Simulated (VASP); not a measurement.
# IrRu (R-3m) in VASP: single point with LDA

Aim: the single point of IrRu with LDA.

All numbers are computed with VASP 6.6.1; they aren't measurements. Logs are shortened: lines on timing, memory, paths and dates and some standing lists are left out, and cuts for length are marked.

## 1. The cell of the first run

It takes space group R-3m (No. 166, trigonal). The conventional cell has a = 2.696 Å, b = 2.696 Å, c = 13.277 Å, α = 90.00°, β = 90.00°, γ = 120.00°. Within 3.6 Å of Ru (site symmetry -3m) lie 6 Ru at 2.70 Å and 6 Ir at 2.71 Å. Ir (site symmetry -3m) has 6 Ir at 2.70 Å and 6 Ru at 2.71 Å within 3.6 Å.

## 2. Single point, LDA

The input, INCAR:

```
SYSTEM = IrRu
ALGO     = Normal         ! electronic algorithm
EDIFF    = 1E-6           ! SCF threshold, eV
ENCUT    = 500            ! plane-wave cutoff, eV
GGA_COMPAT= .FALSE.      
ISIF     = 2              ! what is computed and relaxed
ISMEAR   = 0              ! smearing method
LASPH    = .TRUE.         ! aspherical terms in the spheres
LCHARG   = .FALSE.        ! write CHGCAR
LREAL    = .FALSE.        ! projectors in reciprocal space
LWAVE    = .FALSE.        ! write WAVECAR
NBANDS   = 18             ! bands
NELM     = 120            ! most SCF steps
PREC     = Accurate       ! precision mode
SIGMA    = 0.1            ! smearing width, eV
```

The input, KPOINTS:

```
k-points
0
G
  9 9 9
  0 0 0
```

The input, POSCAR:

```
IrRu
1.0
    1.3481429100      0.7783506700      4.4257826300
   -1.3481429100      0.7783506700      4.4257826300
    0.0000000000     -1.5567013400      4.4257826300
Ru Ir
1 1
Direct
    0.5000000004      0.5000000004      0.5000000004
    0.0000000000      0.0000000000      0.0000000000
```

Potentials or basis: VASP PAW LDA potentials, release 64 (Ru_pv, Ir).

Started as:

```
cat potpaw_LDA.64/Ru_pv/POTCAR potpaw_LDA.64/Ir/POTCAR > POTCAR
mpirun -np 1 vasp_std > vasp.out
```

OUTCAR:

```text
SYSTEM = IrRu
   EDIFF = 1E-6
   ENCUT = 500
   ISIF = 2
   ISMEAR = 0
   LASPH = .TRUE.
   LREAL = .FALSE.
   NELM = 120
   PREC = Accurate

 ion  position               nearest neighbor table
   1  0.500  0.500  0.500-   2 2.71   2 2.71   2 2.71   2 2.71   2 2.71   2 2.71
   2  0.000  0.000  0.000-   1 2.71   1 2.71   1 2.71   1 2.71   1 2.71   1 2.71

  LATTYP: Found a trigonal (rhomboedric) cell.
 ALAT       =     4.6915744649
 COS(alpha) =     0.8348553038

  Lattice vectors:

 A1 = (   1.3481429100,   0.7783506700,   4.4257826300)
 A2 = (  -1.3481429100,   0.7783506700,   4.4257826300)
 A3 = (   0.0000000000,  -1.5567013400,   4.4257826300)

Analysis of symmetry for initial positions (statically):
=====================================================================
 Subroutine PRICEL returns:
 Original cell was already a primitive cell.

 Routine SETGRP: Setting up the symmetry group for a
 trigonal (rhombohedral) supercell.

 Subroutine GETGRP returns: Found 12 space group operations
 (whereof 12 operations were pure point group operations)
 out of a pool of 12 trial point group operations.

The static configuration has the point symmetry D_3d.

Analysis of symmetry for dynamics (positions and initial velocities):
=====================================================================
 Subroutine PRICEL returns:
 Original cell was already a primitive cell.

 Routine SETGRP: Setting up the symmetry group for a
 trigonal (rhombohedral) supercell.

 Subroutine GETGRP returns: Found 12 space group operations
 (whereof 12 operations were pure point group operations)
 out of a pool of 12 trial point group operations.

The dynamic configuration has the point symmetry D_3d.

 Subroutine INISYM returns: Found 12 space group operations
 (whereof 12 operations are pure point group operations),
 and found     1 'primitive' translations

----------------------------------------------------------------------------------------

                                     Primitive cell

  volume of cell :      27.8646

  direct lattice vectors                    reciprocal lattice vectors
     1.348142910  0.778350670  4.425782630     0.370880562  0.214127993  0.075316246
    -1.348142910  0.778350670  4.425782630    -0.370880562  0.214127993  0.075316246
     0.000000000 -1.556701340  4.425782630     0.000000000 -0.428255986  0.075316246

  length of vectors
     4.691574465  4.691574465  4.691574464     0.434828386  0.434828386  0.434828387

  position of ions in fractional coordinates (direct lattice)
     0.500000000  0.500000000  0.500000000
     0.000000000  0.000000000  0.000000000

  ion indices of the primitive-cell ions
   primitive index   ion index
                 1           1
                 2           2

----------------------------------------------------------------------------------------

 KPOINTS: k-points

Automatic generation of k-mesh.
 Grid dimensions read from file:
 generate k-points for:    9    9    9

 Generating k-lattice:

  Cartesian coordinates                     Fractional coordinates (reciprocal lattice)
     0.041208951  0.023791999  0.008368472     0.111111111  0.000000000 -0.000000000
    -0.041208951  0.023791999  0.008368472     0.000000000  0.111111111 -0.000000000
     0.000000000 -0.047583998  0.008368472    -0.000000000 -0.000000000  0.111111111

  Length of vectors
     0.048314265  0.048314265  0.048314265

  Shift w.r.t. Gamma in fractional coordinates (k-lattice)
     0.000000000  0.000000000  0.000000000

 Subroutine IBZKPT returns following result:
 ===========================================

 Found     85 irreducible k-points:

 Following reciprocal coordinates:
            Coordinates               Weight
  0.000000  0.000000  0.000000      1.000000
  0.111111  0.000000  0.000000      6.000000
  0.222222 -0.000000 -0.000000      6.000000
  0.333333 -0.000000 -0.000000      6.000000
  0.444444 -0.000000 -0.000000      6.000000
  0.111111  0.111111  0.000000      6.000000
[... 16 lines left out ...]
 -0.333333  0.333333  0.000000      6.000000
  0.444444  0.444444 -0.000000      6.000000
 [... further k-points ...]
   k-points           NKPTS =     85   k-points in BZ     NKDIM =     85   number of bands    NBANDS=     18
   number of dos      NEDOS =    301   number of ions     NIONS =      2
   total plane-waves  NPLWV =  46656
   dimension x,y,z NGX =    36 NGY =   36 NGZ =   36
   dimension x,y,z NGXF=    72 NGYF=   72 NGZF=   72
   ions per type =               1   1
   NGX,Y,Z   is equivalent  to a cutoff of  12.76, 12.76, 12.76 a.u.
   NGXF,Y,Z  is equivalent  to a cutoff of  25.51, 25.51, 25.51 a.u.
 SYSTEM =  IrRu
   PREC   = accura    normal or accurate (medium, high low for compatibility)
   ISTART =      0    job   : 0-new  1-cont  2-samecut
   ICHARG =      2    charge: 1-file 2-atom 10-const
   ISPIN  =      1    spin polarized calculation?
   LNONCOLLINEAR =      F non collinear calculations
   LSORBIT =      F    spin-orbit coupling
   LASPH  =      T    aspherical Exc in radial PAW
   ENCUT  =  500.0 eV  36.75 Ry    6.06 a.u.   8.55  8.55  8.55*2*pi/ulx,y,z
   NELM   =    120;   NELMIN=  2; NELMDL= -5     # of ELM steps
   EDIFF  = 0.1E-05   stopping-criterion for ELM
   LREAL  =      F    real-space projection
   EDIFFG = 0.1E-04   stopping-criterion for IOM
   NSW    =      0    number of steps for IOM
   IBRION =     -1    ionic relax: 0-MD 1-quasi-New 2-CG
   NFREE  =      0    steps in history (QN), initial steepest desc. (CG)
   ISIF   =      2    stress and relaxation
   ISYM   =      2    0-nonsym 1-usesym 2-fastsym
   POTIM  = 0.5000    time-step for ionic-motion
   TEBEG  =    0.0;   TEEND  =   0.0 temperature during run
   PSTRESS=    0.0 pullay stress
   NELECT =      23.0000    total number of electrons
   NUPDOWN=      -1.0000    fix difference up-down
   EMIN   =  10.00;   EMAX   =-10.00  energy-range for DOS
   EFERMI =   0.00;   METHOD = LEGACY
   ISMEAR =     0;   SIGMA  =   0.10  broadening in eV -4-tet -1-fermi 0-gaus
   EFERMI_NEDOS =   21; number of points for ismear=-14 and -15
   IALGO  =     38    algorithm
   IMIX   =      4    mixing-type and parameters
     AMIX     =   0.40;   BMIX     =  1.00
     AMIX_MAG =   1.60;   BMIX_MAG =  1.00
  volume/ion in A,a.u.               =      13.93        94.02
  Fermi-wavevector in a.u.,A,eV,Ry     =   1.535677  2.902009 32.086678  2.358304
  Thomas-Fermi vector in A             =   2.642432
   LORBIT       =      0    0 simple, 1 ext, 2 COOP (PROOUT), +10 PAW based schemes
   GGA     = CA    functional components
   LHFCALC =     F    Hartree Fock is set to
   AEXX    =    0.0000 exact exchange contribution
   IVDW    =     0    specifies the selected vdW correction
   LEPSILON=     F    determine dielectric tensor
   LRPA    =     F    only Hartree local field effects (RPA)
 non-spin polarized calculation
 Gauss-broadening in eV      SIGMA  =   0.10
  energy-cutoff  :      500.00
  volume of cell :       27.86
 maximum number of plane-waves:       721
 NGX is ok and might be reduce to    36

 number of electron      22.9999999 magnetization

 Free energy of the ion-electron system (eV)
  ---------------------------------------------------
  ext. energy  EPLUGINS =         0.00000000
  ---------------------------------------------------
  free energy    TOTEN  =       -20.97445550 eV

  energy without entropy =      -20.95762138  energy(sigma->0) =      -20.96603844

 E-fermi :  11.3043     XC(G=0): -14.2286

 val. band max:       11.2943128403   @ k =  -0.3333   0.3333   0.2222
 cond. band min:      11.3060597821   @ k =  -0.4444   0.4444   0.2222
 fundamental gap:      0.0117469418
 Fermi energy:        11.3042689482

 k-point     1 :       0.0000    0.0000    0.0000
  band No.  band energies     occupation
      1     -31.6302      2.00000
      2     -31.1471      2.00000
      3     -31.1471      2.00000
      4       1.4961      2.00000
      5       4.4504      2.00000
      6       7.7004      2.00000
[... 10 lines left out ...]
     17      21.2947      0.00000
     18      25.6538      0.00000

 k-point     2 :       0.1111    0.0000    0.0000
  band No.  band energies     occupation
      1     -31.6186      2.00000
      2     -31.2411      2.00000
      3     -31.1690      2.00000
      4       2.0000      2.00000
      5       4.8493      2.00000
      6       7.3639      2.00000
[... 10 lines left out ...]
     17      21.2944      0.00000
     18      26.4945      0.00000

 k-point     3 :       0.2222   -0.0000   -0.0000
  band No.  band energies     occupation
      1     -31.5889      2.00000
      2     -31.4749      2.00000
      3     -31.2243      2.00000
      4       3.3036      2.00000
      5       5.7071      2.00000
      6       6.8204      2.00000
[... 10 lines left out ...]
     17      21.2944      0.00000
     18      26.2979      0.00000

 k-point     4 :       0.3333   -0.0000   -0.0000
  band No.  band energies     occupation
      1     -31.7341      2.00000
      2     -31.5549      2.00000
      3     -31.2866      2.00000
      4       4.4938      2.00000
      5       5.8946      2.00000
      6       6.5084      2.00000
[... 375 lines left out ...]
      4       5.0685      2.00000
      5       5.2792      2.00000
      6       5.9232      2.00000
[... 10 lines left out ...]
     17      21.0589      0.00000
     18      21.3010      0.00000

 k-point    23 :      -0.3333    0.3333    0.0000
  band No.  band energies     occupation
      1     -31.6913      2.00000
      2     -31.6885      2.00000
      3     -31.5112      2.00000
      4       5.6470      2.00000
      5       6.2225      2.00000
      6       6.3139      2.00000
[... 10 lines left out ...]
     17      21.2923      0.00000
     18      21.7946      0.00000

 k-point    24 :       0.4444    0.4444   -0.0000
  band No.  band energies     occupation
      1     -31.8945      2.00000
      2     -31.5251      2.00000
      3     -31.3257      2.00000
      4       3.8984      2.00000
      5       4.4370      2.00000
      6       4.9419      2.00000
[... 10 lines left out ...]
     17      21.2912      0.00000
     18      23.3138      0.00000

 [... further k-points ...]

------------------------ aborting loop because EDIFF is reached ----------------------------------------

  FORCE on cell =-STRESS in cart. coord.  units (eV):
  Direction    XX          YY          ZZ          XY          YZ          ZX
  --------------------------------------------------------------------------------------
  -------------------------------------------------------------------------------------
  Total       -1.5726903     -1.5726903     -2.0897425      0.0000000     -0.0000000      0.0000000
  in kB      -90.4276462    -90.4276458   -120.1574739      0.0000000     -0.0000000      0.0000000
  external PRESSURE =    -100.3375886 kB  Pullay stress =       0.0000000 kB

 VOLUME and BASIS-vectors are now :
 -----------------------------------------------------------------------------
  energy-cutoff  :      500.00
  volume of cell :       27.86
      direct lattice vectors                 reciprocal lattice vectors
     1.348142910  0.778350670  4.425782630     0.370880562  0.214127993  0.075316246
    -1.348142910  0.778350670  4.425782630    -0.370880562  0.214127993  0.075316246
     0.000000000 -1.556701340  4.425782630     0.000000000 -0.428255986  0.075316246

 POSITION                                       TOTAL-FORCE (eV/Angst)
 -----------------------------------------------------------------------------------
      0.00000      0.00000      6.63867         0.000000      0.000000     -0.000000
      0.00000      0.00000      0.00000         0.000000     -0.000000      0.000000
 -----------------------------------------------------------------------------------
    total drift:                                0.000000      0.000000     -0.000006

  FREE ENERGIE OF THE ION-ELECTRON SYSTEM (eV)
  ---------------------------------------------------
  free  energy   TOTEN  =       -20.9744554971 eV

  energy  without entropy=      -20.9576213775  energy(sigma->0) =      -20.96603844
```

Wall time 64 s (1 thread of Intel Xeon 8481C, shared host); peak memory 0.21 GiB.

What came out:

```
Free energy            : -20.9745 eV
Pressure               : -10.0 GPa
Band gap on the k mesh : zero (an odd number of electrons rules out a gap without spin polarisation)
```

Caveat: the cell stands under tension; spin-orbit coupling is left out, which moves the levels of the heavy elements.
